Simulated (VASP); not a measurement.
Runs of VASP 6.6.1 on TiO. The structure is that of space group F-43m (No. 216), or close to it. The cells are those of the table. 

```csv
potentials or basis,spin,fixed moment (μB),cell,cutoff (eV),pressure (GPa),moment (μB)
"VASP PAW PBE potentials, release 64 (Ti_sv, O)",collinear,0.5,"a = 3.260 Å, angles 60.0°, 2 atoms",520,(b),0.50
"VASP PAW PBE potentials, release 64 (Ti_sv, O)","collinear, zero start",0.0,"a = 3.260 Å, angles 60.0°, 2 atoms",520,(a),0.00
"VASP PAW PBE potentials, release 64 (Ti_sv, O_h)",off,-,"a = 3.258 Å, angles 60.0°, 2 atoms",1480,1.3,-
"VASP PAW PBE potentials, release 64 (Ti_sv, O)",collinear,0.75,"a = 3.260 Å, angles 60.0°, 2 atoms",520,2.3,0.75
"VASP PAW PBE potentials, release 64 (Ti_sv, O)",collinear,0.25,"a = 3.260 Å, angles 60.0°, 2 atoms",520,1.1,0.25
```

Alike in all rows: task single point; level r2SCAN; k mesh 16 × 16 × 16; smearing gaussian 0.1 eV.

Problem. Fill in the values left out.

Solution. (a) 0.9; (b) 1.5.

Caveats: the PAW data sets were made with another functional, which shifts forces and pressure a little; the total moment is fixed, so each spin has its own Fermi level and the state may be an excited one (at least some runs); the total moment is fixed, so each spin has its own Fermi level (at least some runs).

Cost: 5 timed runs behind this (r2SCAN single point; inputs of 2 atoms) took 2.1 to 8.9 min of wall time each (median 2.3 min), on one MPI rank of Intel Xeon 6975P-C (Granite Rapids). Launch command: `mpirun -np 1 vasp_std > vasp.out`. The hosts were shared with other jobs, which can slow a run.
